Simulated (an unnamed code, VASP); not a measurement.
# KI: VASP beside the unnamed code

```
CELL_PARAMETERS angstrom
-0.03490 3.96589 3.96589
3.96589 -0.03490 3.96589
3.93099 3.93099 0.00000
ATOMIC_POSITIONS crystal
K 0.99796 0.99796 0.00204
I 0.25204 0.25204 0.24796
```

Change from the starting cell: shear xy strain -1.8%.

Alike in both runs: task single point; functional HSE06; k mesh 4 × 4 × 4; no spin polarisation.

|  | VASP | unnamed code |
| --- | --- | --- |
| version | VASP 6.6.1 | unnamed code |
| potentials or method | VASP PAW PBE potentials, release 64 (K_sv, I) | plane waves, PAW |
| plane-wave cutoff (eV) | 400 | 420 |
| occupations | gaussian, width 0.01 eV | fixed |
| valence electrons in the cell | 16 | 26 |

The unnamed code gave:

| Property | Result |
| --- | --- |
| gap on the k mesh at the Fermi level (eV) | 4.87 |
| pressure (GPa) | 0.1 |

Estimate VASP's values.

gap on the k mesh at the Fermi level (eV): 4.86; pressure (GPa): 0.1.

VASP's potentials hold 16 valence electrons a cell and the unnamed code's 26, so a difference there can come from the potentials and not from the codes. The unnamed code's warnings: stress exchange threshold loose, stress scf threshold loose.

Spin-orbit coupling is off throughout.
